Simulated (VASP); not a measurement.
Wanted: the native input for a VASP 6.6.1 run.

```
Task                   : single point
Functional             : PBE
Dispersion             : D3(BJ)
Potentials or basis    : VASP PAW PBE potentials, release 64 (Cs_sv)
Cutoff                 : 400 eV
k mesh                 : 1 × 1 × 1
Occupations            : gaussian, width 0.005 eV
Spin                   : collinear spin
Starting moments       : [1.0] μB
Dipole correction      : no
Further INCAR settings : ALGO = Normal; EDIFF = 1e-06; NBANDS = 14; ISYM = 0; NELMDL = -8
```

The structure of Cs lies in POSCAR:

```
Cs
1.0
   15.0000000000      0.0000000000      0.0000000000
    0.0000000000     15.5000000000      0.0000000000
    0.0000000000      0.0000000000     16.0000000000
Cs
1
Direct
    0.5000000000      0.5000000000      0.5000000000
```

One way to write it, as run:

INCAR

```
SYSTEM = Cs
  ALGO = Normal
  EDIFF = 1E-6
  ENCUT = 400
  GGA = PE
  GGA_COMPAT = .FALSE.
  ISIF = 2
  ISMEAR = 0
  ISPIN = 2
  ISYM = 0
  IVDW = 12
  LASPH = .TRUE.
  LCHARG = .FALSE.
  LORBIT = 11
  LREAL = .FALSE.
  LWAVE = .FALSE.
  MAGMOM = 1
  NBANDS = 14
  NELM = 200
  NELMDL = -8
  PREC = Accurate
  SIGMA = 0.005
```

KPOINTS

```
k-points
0
G
  1 1 1
  0 0 0
```

Potentials or basis: VASP PAW PBE potentials, release 64 (Cs_sv).

Command:

```bash
$ cat potpaw_PBE.64/Cs_sv/POTCAR > POTCAR
$ mpirun -np 1 vasp_gam > vasp.out
```

It gave:

* Gap between the frontier levels: 0.72 eV
* Net moment: 1.00 μB per cell
* Valence electrons inside the program's atomic spheres: Cs 6.54
* Dispersion energy per atom: -0.002 eV

Caveat: spin-orbit coupling is left out, which moves the levels of the heavy elements.

It took 7.3 min on 1 thread of Intel(R) Xeon(R) Processor (Emerald Rapids) (shared host), peak memory 2.4 GiB.
